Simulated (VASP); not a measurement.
# WS2 (P6_3/mmc) in VASP: a series of runs, part 2 of 2

VASP 6.6.1. The steps go on from the part before.

## Step 3: Relaxation of cell and atoms, PBE

This run uses another cell than the first one, of 18.99 Å³/atom.

The input, INCAR:

```
  PREC = Accurate
  ENCUT = 600
  EDIFF = 1E-6
  ISMEAR = 0
  SIGMA = 0.02
  LREAL = F
  LASPH = T
  NELM = 60
  ALGO = Normal
  ISIF = 3
  LWAVE = F
  LCHARG = F
  GGA = PE
  IBRION = 2
  NSW = 100
  EDIFFG = -0.005
```

The input, KPOINTS:

```
regular mesh
0
Gamma
  12 12 2
```

The input, POSCAR:

```
WS2
1.0
    3.1842228900      0.0000000000      0.0000000000
   -1.5921114500      2.7576179200      0.0000000000
    0.0000000000      0.0000000000     12.9782823600
W S
2 4
Direct
    0.3333333300      0.6666666700      0.2500000000
    0.6666666700      0.3333333300      0.7500000000
    0.3333333300      0.6666666700      0.6298049400
    0.6666666700      0.3333333300      0.1298049400
    0.3333333300      0.6666666700      0.8701950600
    0.6666666700      0.3333333300      0.3701950600
```

Potentials or basis: VASP PAW PBE potentials, release 64 (W_sv, S).

Started as:

```sh
$ cat potpaw_PBE.64/W_sv/POTCAR potpaw_PBE.64/S/POTCAR > POTCAR
$ mpirun -np 1 vasp_std > vasp.out
```

OUTCAR:

```text
PREC = Accurate
   ENCUT = 600
   EDIFF = 1E-6
   ISMEAR = 0
   LREAL = F
   LASPH = T
   NELM = 60
   ISIF = 3
   GGA = PE
   IBRION = 2
   NSW = 100
   EDIFFG = -0.005

 ion  position               nearest neighbor table
   1  0.333  0.667  0.250-   4 2.41   6 2.41   4 2.41   6 2.41   4 2.41   6 2.41
   2  0.667  0.333  0.750-   3 2.41   5 2.41   3 2.41   5 2.41   3 2.41   5 2.41
   3  0.333  0.667  0.630-   2 2.41   2 2.41   2 2.41
   4  0.667  0.333  0.130-   1 2.41   1 2.41   1 2.41
   5  0.333  0.667  0.870-   2 2.41   2 2.41   2 2.41
   6  0.667  0.333  0.370-   1 2.41   1 2.41   1 2.41

  LATTYP: Found a hexagonal cell.
 ALAT       =     3.1842228900
 C/A-ratio  =     4.0758083866

  Lattice vectors:

 A1 = (   3.1842228900,   0.0000000000,   0.0000000000)
 A2 = (  -1.5921114500,   2.7576179200,   0.0000000000)
 A3 = (   0.0000000000,   0.0000000000,  12.9782823600)

Analysis of symmetry for initial positions (statically):
=====================================================================
 Subroutine PRICEL returns:
 Original cell was already a primitive cell.

 Routine SETGRP: Setting up the symmetry group for a
 hexagonal supercell.

 Subroutine GETGRP returns: Found 24 space group operations
 (whereof 12 operations were pure point group operations)
 out of a pool of 24 trial point group operations.

The static configuration has the point symmetry D_3d.
 The point group associated with its full space group is D_6h.

Analysis of symmetry for dynamics (positions and initial velocities):
=====================================================================
 Subroutine PRICEL returns:
 Original cell was already a primitive cell.

 Routine SETGRP: Setting up the symmetry group for a
 hexagonal supercell.

 Subroutine GETGRP returns: Found 24 space group operations
 (whereof 12 operations were pure point group operations)
 out of a pool of 24 trial point group operations.

The dynamic configuration has the point symmetry D_3d.
 The point group associated with its full space group is D_6h.

 Subroutine INISYM returns: Found 24 space group operations
[... 142 lines left out ...]
 NGX is ok and might be reduce to    28
   NGX = 13   NGY = 13   NGZ = 51

--------------------------------------- Ionic step        1  -------------------------------------------

 number of electron      51.9999995 magnetization

 Free energy of the ion-electron system (eV)
  ---------------------------------------------------
  ext. energy  EPLUGINS =         0.00000000
  ---------------------------------------------------
  free energy    TOTEN  =       -47.32649329 eV

  energy without entropy =      -47.32649329  energy(sigma->0) =      -47.32649329

------------------------ aborting loop because EDIFF is reached ----------------------------------------

  FORCE on cell =-STRESS in cart. coord.  units (eV):
  Direction    XX          YY          ZZ          XY          YZ          ZX
  --------------------------------------------------------------------------------------
  -------------------------------------------------------------------------------------
  Total        0.8675975      0.8675975      2.0285012     -0.0000000      0.0000000      0.0000000
  in kB       12.1975921     12.1975922     28.5187892     -0.0000000      0.0000000      0.0000000
  external PRESSURE =      17.6379912 kB  Pullay stress =       0.0000000 kB
[... 101 lines left out ...]
  FREE ENERGIE OF THE ION-ELECTRON SYSTEM (eV)
  ---------------------------------------------------
  free  energy   TOTEN  =       -47.3348365404 eV

  energy  without entropy=      -47.3348365404  energy(sigma->0) =      -47.33483654

 E-fermi :   5.8481     XC(G=0): -10.0103

 val. band max:        5.5493083985   @ k =   0.0000   0.0000   0.0000
 cond. band min:       7.0331795082   @ k =   0.1667   0.1667   0.0000
 fundamental gap:      1.4838711097
 Fermi energy:         5.8481021606

 k-point     1 :       0.0000    0.0000    0.0000
  band No.  band energies     occupation
      1     -68.8027      2.00000
      2     -68.8027      2.00000
      3     -33.0271      2.00000
      4     -33.0271      2.00000
      5     -32.8850      2.00000
      6     -32.8850      2.00000
[... 805 lines left out ...]
     30       7.8073      0.00000
     31       8.9159      0.00000

 [... further k-points ...]

[... ionic steps 4 to 16 ...]

--------------------------------------- Ionic step       17  -------------------------------------------

 number of electron      51.9999996 magnetization

------------------------ aborting loop because EDIFF is reached ----------------------------------------
[... 75 lines left out ...]
--------------------------------------- Ionic step       19  -------------------------------------------

 number of electron      51.9999994 magnetization

 Free energy of the ion-electron system (eV)
  ---------------------------------------------------
  ext. energy  EPLUGINS =         0.00000000
  ---------------------------------------------------
  free energy    TOTEN  =       -47.36150348 eV

  energy without entropy =      -47.36150348  energy(sigma->0) =      -47.36150348

 E-fermi :   5.2473     XC(G=0):  -9.7540

 val. band max:        5.1149391924   @ k =   0.0000   0.0000   0.0000
 cond. band min:       6.6979669617   @ k =   0.3333   0.3333   0.5000
 fundamental gap:      1.5830277694
 Fermi energy:         5.2473435808

 k-point     1 :       0.0000    0.0000    0.0000
  band No.  band energies     occupation
      1     -69.1583      2.00000
      2     -69.1583      2.00000
      3     -33.3864      2.00000
      4     -33.3864      2.00000
      5     -33.2422      2.00000
      6     -33.2422      2.00000
[... 840 lines left out ...]
  FREE ENERGIE OF THE ION-ELECTRON SYSTEM (eV)
  ---------------------------------------------------
  free  energy   TOTEN  =       -47.3615034827 eV

  energy  without entropy=      -47.3615034827  energy(sigma->0) =      -47.36150348

 reached required accuracy - stopping structural energy minimisation
```

OSZICAR:

```text
N       E                     dE             d eps       ncg     rms          rms(c)
DAV:   1     0.554574298450E+03    0.55457E+03   -0.31038E+04  2596   0.184E+03
[... 197 lines left out ...]
DAV:   1    -0.473634019233E+02   -0.19762E-02   -0.67662E-02  2401   0.178E+00    0.314E-01
DAV:   2    -0.473618631055E+02    0.15388E-02   -0.99344E-03  2773   0.637E-01    0.186E-01
DAV:   3    -0.473616407205E+02    0.22239E-03   -0.51591E-04  2858   0.125E-01    0.786E-02
DAV:   4    -0.473615072320E+02    0.13349E-03   -0.37723E-04  2729   0.830E-02    0.305E-02
DAV:   5    -0.473615001662E+02    0.70658E-05   -0.29539E-05  3038   0.322E-02    0.205E-02
DAV:   6    -0.473615035023E+02   -0.33360E-05   -0.60010E-06  2426   0.139E-02    0.575E-03
DAV:   7    -0.473615034827E+02    0.19568E-07   -0.24618E-06  1955   0.782E-03
  19 F= -.47361503E+02 E0= -.47361503E+02  d E =-.398155E-03
```

CONTCAR:

```text
WS2
   1.00000000000000
     3.1874275077665533   -0.0000000000036787   -0.0000000000000000
    -1.5937137588914951    2.7603932004106646    0.0000000000000000
    -0.0000000000000000   -0.0000000000000000   14.3471693086120791
  W               S
     2     4
Direct
     0.3333333300000021    0.6666666699999979    0.2500000000000000
     0.6666666699999979    0.3333333300000021    0.7500000000000000
     0.3333333300000021    0.6666666699999979    0.6404796624924248
     0.6666666699999979    0.3333333300000021    0.1404796624924249
     0.3333333300000021    0.6666666699999979    0.8595203375075752
     0.6666666699999979    0.3333333300000021    0.3595203375075751

  0.00000000E+00  0.00000000E+00  0.00000000E+00
  0.00000000E+00  0.00000000E+00  0.00000000E+00
  0.00000000E+00  0.00000000E+00  0.00000000E+00
  0.00000000E+00  0.00000000E+00  0.00000000E+00
  0.00000000E+00  0.00000000E+00  0.00000000E+00
  0.00000000E+00  0.00000000E+00  0.00000000E+00
```

Wall time 21 min (1 thread of Intel Xeon 6975P-C (Granite Rapids), shared host); peak memory 0.35 GiB.

What came out:

| Quantity | Value |
| --- | --- |
| Free energy | -47.3615 eV |
| Relaxed volume | 21.04 Å³/atom |
| Relaxed cell | a = 3.187 Å, b = 3.187 Å, c = 14.347 Å, α = 90.00°, β = 90.00°, γ = 120.00° |
| Space group after relaxing (to 0.1 Å) | P6_3/mmc (No. 194) |
| Energy gained by relaxing | 5.8 meV/atom |
| Ionic steps | 19 |
| Pressure after relaxing | 0.0 GPa |
| Band gap on the k mesh | 1.58 eV (least direct gap 1.79 eV) |

Forces in eV/Å, atoms in the order of the input:
```
W    0.000  0.000  0.000
W    0.000  0.000  0.000
S    0.000  0.000  0.002
S    0.000  0.000  0.002
S    0.000  0.000 -0.002
S    0.000  0.000 -0.002
```

Step by step:
| step | energy change (eV) | largest force (eV/Å) | pressure (GPa) | volume (Å³) |
| --- | --- | --- | --- | --- |
| 1 | 0.0000 | 0.2037 | 1.76 | 113.96 |
| 2 | 0.0291 | 0.6071 | -3.57 | 117.44 |
| 3 | -0.0083 | 0.0671 | -0.04 | 115.06 |
| 4 | -0.0083 | 0.0616 | -0.02 | 115.04 |
| 5 | -0.0099 | 0.0738 | 0.10 | 115.11 |
| 6 | -0.0113 | 0.0945 | 0.27 | 115.23 |
| 7 | -0.0099 | 0.1332 | 0.65 | 115.46 |
| 8 | -0.0115 | 0.1031 | 0.37 | 115.29 |
| 9 | -0.0123 | 0.1043 | 0.35 | 115.43 |
| 10 | -0.0144 | 0.1055 | 0.27 | 115.87 |
| 11 | -0.0182 | 0.1073 | 0.13 | 116.75 |
| 12 | -0.0242 | 0.1065 | -0.11 | 118.51 |
| 13 | -0.0312 | 0.0884 | -0.45 | 122.05 |
| 14 | -0.0311 | 0.0216 | -0.62 | 129.20 |
| 15 | -0.0334 | 0.0117 | -0.46 | 125.60 |
| 16 | -0.0344 | 0.0774 | 0.43 | 126.05 |
| 17 | -0.0346 | 0.0500 | 0.15 | 125.91 |
| 18 | -0.0349 | 0.0256 | -0.03 | 126.38 |
| 19 | -0.0350 | 0.0024 | 0.02 | 126.23 |

Final structure:
```
W S
1.0
     3.18743    0.00000    0.00000
    -1.59371    2.76039    0.00000
     0.00000    0.00000   14.34717
W S
2 4
Direct
  0.33333 0.66667 0.25000
  0.66667 0.33333 0.75000
  0.33333 0.66667 0.64048
  0.66667 0.33333 0.14048
  0.33333 0.66667 0.85952
  0.66667 0.33333 0.35952
```

Caveat: spin-orbit coupling is left out, which moves the levels of the heavy elements; this functional lacks dispersion, which binds the layers, so the pressure and a relaxed spacing across them are unreliable. A k mesh can miss the band edges.
